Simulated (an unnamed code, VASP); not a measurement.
## TiInP in VASP and in the unnamed code

```
Ti In P
1.0
     4.14476    0.00000    0.00000
    -2.07238    3.58947    0.00000
     0.00000    0.00000    4.02647
Ti In P
1 1 1
Direct
  0.66667 0.33333 0.50000
  0.00000 0.00000 0.00000
  0.33333 0.66667 0.50000
```

Change from the starting cell: species swapped into the BaAlSi type (P-6m2, No. 187).

Alike in both runs: functional PBE; k mesh 12 × 12 × 12; occupations gaussian, width 0.1 eV; no spin polarisation.

The unnamed code relaxed the structure, and its values are those at the end. VASP's run is a single point on that final structure, the one shown.

|  | VASP | unnamed code |
| --- | --- | --- |
| version | VASP 6.6.1 | unnamed code |
| potentials or method | VASP PAW PBE potentials, release 64 (Ti_sv, In_d, P) | scalar-relativistic, plane waves, PAW |
| plane-wave cutoff (eV) | 520 | 420 |
| valence electrons in the cell | 30 | 30 |

|  | VASP | unnamed code | unnamed code less VASP |
| --- | --- | --- | --- |
| gap on the k mesh at the Fermi level (eV) | none | none | - |
| pressure (GPa) | 0.0 | 0.0 | +0.05 |

A gap of «none» marks a metal or a gap that the smearing closes.

Time and hardware:

- unnamed code: 42 s of wall time on 1 thread of an Arm Neoverse V2, started by `dft run input.yaml --threads 1 --pin off --max-ram 2048MiB --backend cpu --events-out ev --progress --plain --runs-dir out`.

Each time is that of a single run on a host shared with other jobs, which can slow it. The unnamed code's time covers its whole relaxation, of 3 steps. The unnamed code was a development build.
